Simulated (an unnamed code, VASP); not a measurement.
**HfO2: VASP beside the unnamed code**

```
CELL_PARAMETERS angstrom
-5.21946 5.00476 5.03268
5.21946 -5.00476 5.03268
5.21946 5.00476 -5.03268
ATOMIC_POSITIONS crystal
Hf 0.25446 0.13722 0.15024
Hf 0.75446 0.63722 0.15024
Hf 0.75446 0.13722 0.65024
Hf 0.25446 0.63722 0.65024
Hf 0.00446 0.10422 0.36724
Hf 0.50446 0.60422 0.36724
Hf 0.50446 0.10422 0.86724
Hf 0.00446 0.60422 0.86724
Hf 0.98698 0.38722 0.13276
Hf 0.48698 0.88722 0.13276
Hf 0.48698 0.38722 0.63276
Hf 0.98698 0.88722 0.63276
Hf 0.73698 0.35422 0.34976
Hf 0.23698 0.85422 0.34976
Hf 0.23698 0.35422 0.84976
Hf 0.73698 0.85422 0.84976
O 0.22531 0.37357 0.21961
O 0.72531 0.87357 0.21961
O 0.72531 0.37357 0.71961
O 0.22531 0.87357 0.71961
O 0.97531 0.00570 0.10174
O 0.47531 0.50570 0.10174
O 0.47531 0.00570 0.60174
O 0.97531 0.50570 0.60174
O 0.47620 0.11312 0.09703
O 0.97620 0.61312 0.09703
O 0.97620 0.11312 0.59703
O 0.47620 0.61312 0.59703
O 0.72620 0.37917 0.11308
O 0.22620 0.87917 0.11308
O 0.22620 0.37917 0.61308
O 0.72620 0.87917 0.61308
O 0.26609 0.12917 0.40297
O 0.76609 0.62917 0.40297
O 0.76609 0.12917 0.90297
O 0.26609 0.62917 0.90297
O 0.51609 0.36312 0.38692
O 0.01609 0.86312 0.38692
O 0.01609 0.36312 0.88692
O 0.51609 0.86312 0.88692
O 0.65396 0.12357 0.39826
O 0.15396 0.62357 0.39826
O 0.15396 0.12357 0.89826
O 0.65396 0.62357 0.89826
O 0.90396 0.25570 0.28039
O 0.40396 0.75570 0.28039
O 0.40396 0.25570 0.78039
O 0.90396 0.75570 0.78039
```

Alike in both runs: task single point; functional PBE; k mesh 2 × 2 × 2; occupations gaussian, width 0.05 eV; no spin polarisation.

|  | VASP | unnamed code |
| --- | --- | --- |
| version | VASP 6.6.1 | unnamed code |
| potentials or method | VASP PAW PBE potentials, release 64 (Hf_pv, O) | scalar-relativistic, plane waves, PAW |
| plane-wave cutoff (eV) | 520 | 420 |
| valence electrons in the cell | 352 | 608 |

The unnamed code gave:

| Item | Value |
| --- | --- |
| gap on the k mesh at the Fermi level (eV) | 4.51 |
| rms of the force components (eV/Å) | 0.055 |

Question: Estimate VASP's values.

Answer: gap on the k mesh at the Fermi level (eV): 4.46; rms of the force components (eV/Å): 0.031.

Atom by atom the forces differ by 0.028 eV/Å (rms over components). With one functional, cell and mesh, what is left measures potentials, basis and numerics. VASP's potentials hold 352 valence electrons a cell and the unnamed code's 608, so a difference there can come from the potentials and not from the codes. The unnamed code's warnings: structure snapped to symmetry.

The k mesh is coarse, so the values compare programs but aren't converged. Neither program's run includes spin-orbit coupling.

Run times:

- unnamed code: 18 s of wall time on 4 threads of an Arm Neoverse V2, started by `dft run input.yaml --threads 4 --pin off --max-ram 10240MiB --backend cpu --events-out ev --progress --plain --runs-dir out`.

Each time is that of a single run on a host shared with other jobs, which can slow it. A run may also have computed things that aren't shown. The unnamed code was a development build. These times show the scale of the cost.
